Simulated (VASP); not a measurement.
Runs of VASP 6.6.1 on Hf. The structure is that of space group P6_3/mmc (No. 194), or close to it. The cells are those of the table. 

```tsv
task	cell	cutoff (eV)	gap on the mesh (eV)	pressure (GPa)
single point	a = 3.101, b = 3.101, c = 5.058 Å, angles 90.0, 90.0, 120.0°, 2 atoms	500	none	2.6
single point	a = 3.197, b = 3.197, c = 4.906 Å, angles 90.0, 90.0, 120.0°, 2 atoms	500	none	-0.7
electric field gradients	a = 3.165, b = 3.165, c = 5.058 Å, angles 90.0, 90.0, 120.0°, 2 atoms	400	none	-2.1
electric field gradients	a = 3.197, b = 3.197, c = 5.159 Å, angles 90.0, 90.0, 120.0°, 2 atoms	400	none	(a)
```

Alike in all rows: level PBEsol; potentials or basis VASP PAW PBE potentials, release 64 (Hf_pv); no spin polarisation; k mesh 13 × 13 × 7; smearing fermi-dirac 0.05 eV.

Q: Estimate the missing entries.

A: (a) -6.2.

Caveats: the PAW data sets were made with another functional, which shifts forces and pressure a little; spin-orbit coupling is left out, which moves the levels of the heavy elements; the cell stands under tension (at least some runs).

A k mesh can miss the band edges, and the runs leave out spin-orbit coupling on Hf.

A gap of «none» marks levels without a gap at the run's occupations.

Run times: 4 timed runs behind this (inputs of 2 atoms) took 29 to 68 s of wall time each, on one MPI rank of Intel Xeon (Emerald Rapids) or Intel Xeon 8481C. Launch command: `mpirun -np 1 vasp_std > vasp.out`. The hosts were shared with other jobs, which can slow a run.
